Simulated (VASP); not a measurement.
Set up this calculation in VASP 6.6.1, as the native input.

```yaml
Task: single point
Functional: PBE
Potentials_or_basis: VASP PAW PBE potentials, release 64 (Tl_d, Cl)
Cutoff: 500 eV
k_mesh: 6 × 6 × 6
Occupations: gaussian, width 0.01 eV
Spin: no spin polarisation
Dipole_correction: no
Further_INCAR_settings: ALGO = Normal; EDIFF = 1e-06; NBANDS = 17
```

The structure of TlCl lies in POSCAR:

```
TlCl
1.0
    3.7936346945      0.0000000000      0.0000000000
    0.0000000000      3.7936346945      0.0000000000
    0.0000000000      0.0000000000      3.7936346945
Tl Cl
1 1
Direct
    0.0000000000      0.0000000000      0.0000000000
    0.5000000000      0.5000000000      0.5000000000
```

One way to write it, as run:

INCAR

```
SYSTEM = TlCl
ALGO = Normal
EDIFF = 1E-6
ENCUT = 500
GGA = PE
GGA_COMPAT = .FALSE.
ISIF = 2
ISMEAR = 0
LASPH = .TRUE.
LCHARG = .FALSE.
LREAL = .FALSE.
LWAVE = .FALSE.
NBANDS = 17
NELM = 120
PREC = Accurate
SIGMA = 0.01
```

KPOINTS

```
k-points
0
G
  6 6 6
  0 0 0
```

Potentials or basis: VASP PAW PBE potentials, release 64 (Tl_d, Cl).

Launch:

```sh
$ cat potpaw_PBE.64/Tl_d/POTCAR potpaw_PBE.64/Cl/POTCAR > POTCAR
$ mpirun -np 1 vasp_std > vasp.out
```

It gave:

- Pressure: 2.2 GPa
- Band gap on the k mesh: 2.00 eV, direct

Caveat: spin-orbit coupling is left out, which moves the levels of the heavy elements.

It took 5.6 s on 1 thread of Intel(R) Xeon(R) 6975P-C (Granite Rapids), on a shared host, peak memory 0.16 GiB.
